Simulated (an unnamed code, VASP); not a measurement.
**C in VASP and in the unnamed code**

```
C
1.0
     1.22805   -2.12706    0.00000
     1.22805    2.12706    0.00000
     0.00000    0.00000    7.17327
C
4
Cartesian
  1.2280 1.7724 5.4025
  1.2280 -0.3547 1.7708
  1.2280 -1.7724 1.7708
  1.2280 0.3547 5.4025
```

Alike in both runs: task single point; functional PBE; k mesh 18 × 18 × 6; occupations methfessel-paxton of order 1, width 0.02 eV; no spin polarisation.

|  | VASP | unnamed code |
| --- | --- | --- |
| version | VASP 6.6.1 | unnamed code |
| potentials or method | VASP PAW PBE potentials, release 64 (C) | scalar-relativistic, plane waves, PAW |
| plane-wave cutoff (eV) | 520 | 420 |
| valence electrons in the cell | 16 | 16 |

```csv
,VASP,unnamed code,unnamed code less VASP
gap on the k mesh at the Fermi level (eV),0.02,0.02,0.000
least direct gap on the mesh (eV),0.02,0.02,0.000
pressure (GPa),4.2,3.7,-0.41
"traceless stress, the component that is largest in VASP (GPa)",-2.58,-2.07,+0.519
rms of the force components (eV/Å),0.016,0.016,0.0000
```

Atom by atom the forces differ by 0.000 eV/Å (rms over components).

How long it took:

- unnamed code: 8.9 s of wall time on 1 thread of an Arm Neoverse V1, started by `dft run input.yaml --threads 1 --pin off --max-ram 2560MiB --backend cpu --events-out ev --progress --plain --runs-dir out`.

Each time is that of a single run on a shared host, so it is rough. A run may also have computed things that aren't shown. The unnamed code was a development build. These times show the scale of the cost.
